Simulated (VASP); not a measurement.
A run of VASP 6.6.1:

The input INCAR:

```
ALGO     = Normal         # electronic algorithm
EDIFF    = 1E-6           # SCF threshold, eV
ENCUT    = 520            # plane-wave cutoff, eV
GGA      = PE             # functional
GGA_COMPAT= F            
ISIF     = 2              # what is computed and relaxed
ISMEAR   = -1             # smearing method
ISPIN    = 2              # spin polarisation
LASPH    = T              # aspherical terms in the spheres
LCHARG   = F              # write CHGCAR
LORBIT   = 11             # projections on sites
LREAL    = Auto         
LWAVE    = F              # write WAVECAR
MAGMOM   = 0 0 0 0 0 0 0 0 0 0 0 0 0 0 0 -0.29 0.51 0.01 -0.06 -0.02 0.51 -0.05 -0.06 -0.02 0.51 -0.05 -0.06 -0.02 -0.05 -0.05 -0.03 # initial moments
NBANDS   = 88             # bands
NELM     = 200            # most SCF steps
NUPDOWN  = 1.0            # fixed moment
PREC     = Accurate       # precision mode
SIGMA    = 0.01           # smearing width, eV
```

KPOINTS

```
k-points
0
Gamma
  1 1 1
```

POSCAR

```
Al15N16
1.0
    6.2604124000      0.0000000600      0.0000000000
   -3.1302062500      5.4216761500      0.0000000000
    0.0000000000      0.0000000000     10.0361163400
Al N
15 16
Direct
    0.1647390700      0.3352251840      0.5030037357
    0.3334699476      0.1665086674      0.7419792185
    0.1672239763      0.3327432513      0.9941939286
    0.3372253855      0.6683805090      0.2515715172
    0.1647415781      0.8290561462      0.5030088710
    0.3350578652      0.6672993317      0.7496823962
    0.1672348918      0.8340296569      0.9941893335
    0.8315778621      0.1627452239      0.2515736252
    0.6708981700      0.3352197682      0.5030064086
    0.8326758366      0.1649170097      0.7496822244
    0.6659384947      0.3327408578      0.9941930435
    0.8315937115      0.6683777970      0.2515703465
    0.6668002570      0.8331666129      0.4983589706
    0.8326820316      0.6673014129      0.7496863937
    0.6668051425      0.8331716122      0.9981936613
    0.3334568202      0.1665020578      0.4915035095
    0.1486925710      0.3512675795      0.1833211032
    0.3334628738      0.1665069682      0.9384262837
    0.1641846390      0.3357862896      0.6977495280
    0.3327693339      0.6661533180      0.4427792874
    0.1487118308      0.7969818239      0.1833200875
    0.3365880786      0.6680599808      0.9404066557
    0.1641903585      0.8279444326      0.6977528808
    0.8338097227      0.1671989897      0.4427807914
    0.7029771968      0.3512562217      0.1833231830
    0.8319090483      0.1633922262      0.9404074371
    0.6720293113      0.3357875601      0.6977561788
    0.8338145171      0.6661506292      0.4427760553
    0.6668050520      0.8331676487      0.1962989783
    0.8319166883      0.6680599162      0.9404123869
    0.6668064237      0.8331690094      0.6898085610
```

Potentials or basis: VASP PAW PBE potentials, release 64 (Al, N).

Command:

```console
$ cat potpaw_PBE.64/Al/POTCAR potpaw_PBE.64/N/POTCAR > POTCAR
$ mpirun -np 1 vasp_gam > vasp.out
```

Hardware: 1 thread of Intel(R) Xeon(R) Processor (Emerald Rapids), on a shared host.

Estimate the wall time of this run.

Run time: 4 min on 1 thread of Intel(R) Xeon(R) Processor (Emerald Rapids) (shared host), peak memory 0.56 GiB. Counts: scf iterations 23, k points 1.
